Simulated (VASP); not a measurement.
Here is a VASP 6.6.1 calculation.

File INCAR:

```
ALGO = Normal
EDIFF = 1E-7
ENCUT = 520
GGA = PS
ISIF = 2
ISMEAR = 0
LASPH = True
LCHARG = True
LELF = True
LREAL = False
LVHAR = True
LWAVE = False
NBANDS = 13
NELM = 80
PREC = Accurate
SIGMA = 0.15
```

The input KPOINTS:

```
k-points
0
Gamma
  16 16 16
```

Contents of POSCAR:

```
AlCo
1.0
    2.8194032100      0.0000000000      0.0000000000
    0.0000000000      2.8194032100      0.0000000000
    0.0000000000      0.0000000000      2.8194032100
Al Co
1 1
Direct
    0.0000000000      0.0000000000      0.0000000000
    0.5399020614      0.5000000000      0.5000000000
```

Potentials or basis: VASP PAW PBE potentials, release 64 (Al, Co).

Launch:

```console
$ cat potpaw_PBE.64/Al/POTCAR potpaw_PBE.64/Co/POTCAR > POTCAR
$ mpirun -np 1 vasp_std > vasp.out
```

Problem. What does it give for the band gap on the k mesh?

Solution. Zero (bands 6 and 7 overlap by 2.61 eV).

Problem. Estimate the pressure.

Solution. 1.8 GPa.

Forces in eV/Å, atoms in the order of the input:
```
Al   0.901  0.000  0.000
Co  -0.901  0.000  0.000
```

Caveat: the cell differs from its parent crystal (all Co atoms moved +0.113 Å, as atom 2 along Cartesian [1 0 0]); the PAW data sets were made with another functional, which shifts forces and pressure a little; the run has no spin polarisation. Spin polarisation is off, so any magnetic state and its effect on volume and gap are missing.

Cost: the PBEsol single point behind this (2 atoms in its input) took 97 s of wall time on one MPI rank of Intel Xeon 8259CL. The host was shared with other jobs, which can slow a run.
